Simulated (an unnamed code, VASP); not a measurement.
## Two plane-wave programs on Rh

The input INCAR:

```
ALGO = Fast
EDIFF = 1E-7
ENCUT = 520
GGA = PS
ISIF = 2
ISMEAR = 0
KPAR = 4
LASPH = True
LCHARG = False
LREAL = False
LWAVE = False
NBANDS = 22
NELM = 100
PREC = Accurate
SIGMA = 0.15
```

The input KPOINTS:

```
k-points
0
Gamma
  24 24 14
```

POSCAR

```
Rh
1.0
    2.6887360848      0.0000000000      0.0000000000
   -1.3443680424      2.3285137535      0.0000000000
    0.0000000000      0.0000000000      4.3290202437
Rh
2
Direct
    0.5550900781      0.3333333333      0.6807002548
    0.3333333333      0.6666666667      0.2500000000
```

Input for the unnamed code:

```yaml
crystal:
  lattice:
    - [2.6887360848, 0.0, 0.0]
    - [-1.3443680424, 2.3285137535, 0.0]
    - [0.0, 0.0, 4.3290202437]
  atoms:
    - { symbol: Rh, position: [0.5550900781, 0.3333333333, 0.6807002548] }
    - { symbol: Rh, position: [0.3333333333, 0.6666666667, 0.25] }
basis:
  ecutwfc: 420
kpoints:
  mp_grid: { grid: [24, 24, 14] }
hamiltonian:
  xc: pbesol
scf:
  occupations: { method: gaussian, width: 0.15 }
output:
  forces: true
  stress: true
  eigenvalues: true
```

Alike in both runs: task single point; functional PBEsol; k mesh 24 × 24 × 14; occupations gaussian, width 0.15 eV; no spin polarisation.

|  | VASP | unnamed code |
| --- | --- | --- |
| version | VASP 6.6.1 | unnamed code |
| potentials or method | VASP PAW PBE potentials, release 64 (Rh_pv) | scalar-relativistic, plane waves, PAW |
| plane-wave cutoff (eV) | 520 | 420 |
| valence electrons in the cell | 30 | 34 |

VASP gave:

```
gap on the k mesh at the Fermi level (eV)                     : none
pressure (GPa)                                                : 20.3
traceless stress, the component that is largest in VASP (GPa) : 15.72
rms of the force components (eV/Å)                            : 2.929
```

Task: What did the unnamed code give for the same quantities?

Result: gap on the k mesh at the Fermi level (eV): none; pressure (GPa): 20.0; traceless stress, the component that is largest in VASP (GPa): 15.45; rms of the force components (eV/Å): 2.890.

VASP's potentials were made for PBE, not for PBEsol. Atom by atom the forces differ by 0.039 eV/Å (rms over components). A gap of «none» marks a metal or a gap that the smearing closes. VASP's potentials hold 30 valence electrons a cell and the unnamed code's 34, so a difference there can come from the potentials and not from the codes.

Time and hardware:

|  | unnamed code | VASP |
| --- | --- | --- |
| wall time | 45 s | not given |
| run on | 2 threads | 4 cores (one MPI rank each) |
| processor | Arm Neoverse V2 | virtual AMD Turin |
| launch command | `dft run input.yaml --threads 2 --pin off --max-ram 5120MiB --backend cpu --events-out ev --progress --plain --runs-dir out` | `mpirun -np 4 vasp_std > vasp.out` |

Each time is that of a single run on a host shared with other jobs, which can slow it. A time includes anything else that the run computed. The unnamed code was a development build.
